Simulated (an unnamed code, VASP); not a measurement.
# One calculation of Ba2Br, two programs

```
Ba Br
1.0
     6.67936    0.00000    0.00000
     0.00000    6.67936    0.00000
     0.00000    0.00000    6.48994
Ba Br
4 2
Direct
  0.00000 0.00000 0.00000
  0.50000 0.50000 0.00000
  0.00000 0.50000 0.50063
  0.50000 0.00000 0.49937
  0.00000 0.50000 0.00070
  0.50000 0.00000 0.99930
```

Alike in both runs: functional PBE; k mesh 4 × 4 × 2; occupations gaussian, width 0.1 eV; no spin polarisation.

The unnamed code relaxed the structure, and its values are those at the end. VASP's run is a single point on that final structure, the one shown.

```csv
,VASP,unnamed code
version,VASP 6.6.1,unnamed code
potentials or method,"VASP PAW PBE potentials, release 64 (Ba_sv, Br)","scalar-relativistic, plane waves, PAW"
plane-wave cutoff (eV),520,420
valence electrons in the cell,54,54
```

```csv
,VASP,unnamed code,unnamed code less VASP
gap on the k mesh at the Fermi level (eV),none,none,-
pressure (GPa),0.3,0.1,-0.24
```

A gap of «none» marks a metal or a gap that the smearing closes.

The k mesh is coarse, so the values compare programs but aren't converged. Neither program's run includes spin-orbit coupling.

Time and hardware:

- unnamed code: 286 s of wall time on 1 thread of an Intel Xeon Platinum 8259CL (Skylake/Cascade Lake), started by `dft run input.yaml --threads 1 --pin off --max-ram 2560MiB --backend cpu --events-out ev --progress --plain --runs-dir out`.

Each time is that of a single run on a host shared with other jobs, which can slow it. The unnamed code's time covers its whole relaxation, of 28 steps. The unnamed code was a development build.
